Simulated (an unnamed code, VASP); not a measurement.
## One calculation of KRbF2, two programs

```
CELL_PARAMETERS angstrom
1.95197 1.12697 6.40806
-1.95197 1.12697 6.40806
0.00000 -2.25394 6.40806
ATOMIC_POSITIONS crystal
K 0.00000 0.00000 0.00000
Rb 0.50000 0.50000 0.50000
F 0.25488 0.25488 0.25488
F 0.74512 0.74512 0.74512
```

Alike in both runs: task single point; functional r2SCAN; k mesh 6 × 6 × 6; no spin polarisation.

|  | VASP | unnamed code |
| --- | --- | --- |
| version | VASP 6.6.1 | unnamed code |
| potentials or method | VASP PAW PBE potentials, release 64 (K_sv, Rb_sv, F) | plane waves, PAW |
| plane-wave cutoff (eV) | 520 | 500 |
| occupations | gaussian, width 0.01 eV | fixed |
| valence electrons in the cell | 32 | 32 |

```csv
,VASP,unnamed code,unnamed code less VASP
gap on the k mesh at the Fermi level (eV),6.49,6.50,+0.004
pressure (GPa),-0.9,-0.9,+0.03
rms of the force components (eV/Å),0.006,0.006,+0.0004
```

VASP's potentials were made for PBE, not for r2SCAN. Atom by atom the forces differ by 0.000 eV/Å (rms over components).

How long it took:

- unnamed code: 4.7 s of wall time on 2 threads of an Arm Neoverse V1, started by `dft run input.yaml --threads 2 --pin off --max-ram 2764MiB --backend cpu --events-out ev --progress --plain --runs-dir out`.

Each time is that of a single run on a host shared with other jobs, which can slow it. A run may also have computed things that aren't shown. The unnamed code was a development build.
